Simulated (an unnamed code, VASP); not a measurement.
# One calculation of Si2Ni, two programs

```
Si Ni
1.0
     3.95246    0.00000    0.00000
    -1.97623    3.42293    0.00000
     0.00000    0.00000   29.50110
Si Ni
4 2
Direct
  0.33333 0.66667 0.63783
  0.66667 0.33333 0.68205
  0.00000 0.00000 0.73941
  0.33333 0.66667 0.78430
  0.00000 0.00000 0.66018
  0.66667 0.33333 0.76120
```

Alike in both runs: task single point; functional PBE; k mesh 12 × 12 × 1; occupations methfessel-paxton of order 1, width 0.1 eV; no spin polarisation.

|  | VASP | unnamed code |
| --- | --- | --- |
| version | VASP 6.6.1 | unnamed code |
| potentials or method | VASP PAW PBE potentials, release 64 (Si, Ni), cutoff 520 eV | scalar-relativistic, plane waves, PAW |
| valence electrons in the cell | 36 | 52 |

VASP gave:

| Item | Value |
| --- | --- |
| gap on the k mesh at the Fermi level (eV) | none |
| rms of the force components (eV/Å) | 0.043 |

Problem. Which values does the unnamed code return?

Solution. gap on the k mesh at the Fermi level (eV): none; rms of the force components (eV/Å): 0.041.

A gap of «none» marks a metal or a gap that the smearing closes. With one functional, cell and mesh, what is left measures potentials, basis and numerics. VASP's potentials hold 36 valence electrons a cell and the unnamed code's 52, so a difference there can come from the potentials and not from the codes. The unnamed code's warnings: xc potential rough in thin density.

How long it took:

- unnamed code: 12 s of wall time on 4 threads of an Intel Xeon Platinum 8488C (Sapphire Rapids), started by `dft run input.yaml --threads 4 --pin off --max-ram 10240MiB --backend cpu --events-out ev --progress --plain --runs-dir out`.

Each run was timed once on a host shared with other jobs, which can slow it. A run may also have computed things that aren't shown. The unnamed code was a development build.
